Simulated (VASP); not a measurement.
Write the native input for VASP 6.6.1 that does the following.

* Task: single point
* Functional: PBE
* Dispersion: D3(BJ)
* Potentials or basis: VASP PAW PBE potentials, release 64 (Ga_d, P)
* Cutoff: 400 eV
* k mesh: 9 × 9 × 1
* Occupations: gaussian, width 0.02 eV
* Spin: no spin polarisation
* Dipole correction: yes
* Further INCAR settings: ALGO = Normal; EDIFF = 1e-06; NBANDS = 16; NELMDL = -8

The structure of GaP lies in POSCAR:

```
GaP
1.0
    3.9370000000      0.0000000000      0.0000000000
   -1.9685000000      3.4095420147      0.0000000000
    0.0000000000      0.0000000000     28.0000000000
Ga P
1 1
Direct
    0.3333333333      0.6666666667      0.5025535714
    0.6666666667      0.3333333333      0.4974464286
```

These files were run (other wordings do the same):

INCAR

```
PREC = Accurate
ENCUT = 400
EDIFF = 1E-6
ISMEAR = 0
SIGMA = 0.02
LREAL = F
LASPH = T
NELM = 120
ALGO = Normal
ISIF = 2
LWAVE = F
LCHARG = T
LDIPOL = T
IDIPOL = 3
DIPOL = 0.5 0.5 0.500
GGA = PE
IVDW = 12
LELF = T
LVHAR = T
LVACPOTAV = T
NBANDS = 16
GGA_COMPAT = F
NELMDL = -8
```

KPOINTS

```
Automatic mesh
0
Gamma
  9 9 1
```

Potentials or basis: VASP PAW PBE potentials, release 64 (Ga_d, P).

Command:

```sh
$ cat potpaw_PBE.64/Ga_d/POTCAR potpaw_PBE.64/P/POTCAR > POTCAR
$ mpirun -np 1 vasp_std > vasp.out
```

Results of the run:

```
Largest force              : 0.071 eV/Å
Band gap on the k mesh     : 1.13 eV (least direct gap 1.92 eV)
Dispersion energy per atom : -0.125 eV
```

Wall time 110 s on 1 thread of Intel Xeon 8481C, with other jobs on the host, peak memory 0.4 GiB.
